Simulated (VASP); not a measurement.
Wanted: the native input for a VASP 6.6.1 run.

```
Task                    : single point
Functional              : PBE
Potentials or basis     : VASP PAW PBE potentials, release 64 (B, Sb, P)
Cutoff                  : 420 eV
k mesh                  : 12 × 12 × 4
Occupations             : gaussian, width 0.1 eV
Spin                    : no spin polarisation
Dipole correction       : no
k mesh for the DOS      : 18 × 18 × 6
Occupations for the DOS : tetrahedron
Further INCAR settings  : ALGO = Normal; EDIFF = 1e-06
```

The system is B2SbP3.

```
B Sb P
1.0
     3.16003    0.00000    0.00000
    -1.58002    2.73667    0.00000
     0.00000    0.00000   10.07128
B Sb P
2 1 3
Direct
  0.33333 0.66667 0.65472
  0.66667 0.33333 0.34528
  0.00000 0.00000 0.00000
  0.00000 0.00000 0.50000
  0.33333 0.66667 0.26664
  0.66667 0.33333 0.73336
```

The input as run:

POSCAR

```
B2SbP3
1.0
    3.1600342067      0.0000000000      0.0000000000
   -1.5800171033      2.7366698998      0.0000000000
    0.0000000000      0.0000000000     10.0712759965
B Sb P
2 1 3
Direct
    0.3333333333      0.6666666667      0.6547181376
    0.6666666667      0.3333333333      0.3452818624
    0.0000000000      0.0000000000      0.0000000000
    0.0000000000      0.0000000000      0.5000000000
    0.3333333333      0.6666666667      0.2666357273
    0.6666666667      0.3333333333      0.7333642727
```

INCAR.step1

```
ALGO     = Normal         # electronic algorithm
EDIFF    = 1E-6           # SCF threshold, eV
ENCUT    = 420            # plane-wave cutoff, eV
GGA      = PE             # functional
GGA_COMPAT= False        
ISIF     = 2              # what is computed and relaxed
ISMEAR   = 0              # smearing method
LASPH    = True           # aspherical terms in the spheres
LCHARG   = True           # write CHGCAR
LORBIT   = 11             # projections on sites
LREAL    = False          # projectors in reciprocal space
LWAVE    = False          # write WAVECAR
NBANDS   = 22             # bands
NEDOS    = 2001           # points of the DOS
NELM     = 120            # most SCF steps
PREC     = Accurate       # precision mode
SIGMA    = 0.1            # smearing width, eV
```

KPOINTS.step1

```
k-points
0
Gamma
  12 12 4
```

INCAR.step2

```
ALGO     = Normal         # electronic algorithm
EDIFF    = 1E-6           # SCF threshold, eV
ENCUT    = 420            # plane-wave cutoff, eV
GGA      = PE             # functional
GGA_COMPAT= False        
ICHARG   = 11             # starting density
ISIF     = 2              # what is computed and relaxed
ISMEAR   = -5             # smearing method
LASPH    = True           # aspherical terms in the spheres
LCHARG   = False          # write CHGCAR
LORBIT   = 10             # projections on sites
LREAL    = False          # projectors in reciprocal space
LWAVE    = False          # write WAVECAR
NEDOS    = 2001           # points of the DOS
NELM     = 120            # most SCF steps
PREC     = Accurate       # precision mode
SIGMA    = 0.1            # smearing width, eV
```

KPOINTS.step2

```
k-points
0
Gamma
  18 18 6
```

Potentials or basis: VASP PAW PBE potentials, release 64 (B, Sb, P).

Command:

```sh
$ cat potpaw_PBE.64/B/POTCAR potpaw_PBE.64/Sb/POTCAR potpaw_PBE.64/P/POTCAR > POTCAR
$ cp INCAR.step1 INCAR
$ cp KPOINTS.step1 KPOINTS
$ mpirun -np 1 vasp_std > vasp.out
$ cp INCAR.step2 INCAR
$ cp KPOINTS.step2 KPOINTS
$ mpirun -np 1 vasp_std > vasp.out
```

It gave:

```json
{"Valence electrons inside the program's atomic spheres": "B 1.82; Sb 2.34; P 2.30, 2.48 (each value once)"}
```

Run time: 3.3 min on 1 thread of Intel Xeon 8259CL (shared host), peak memory 0.36 GiB.
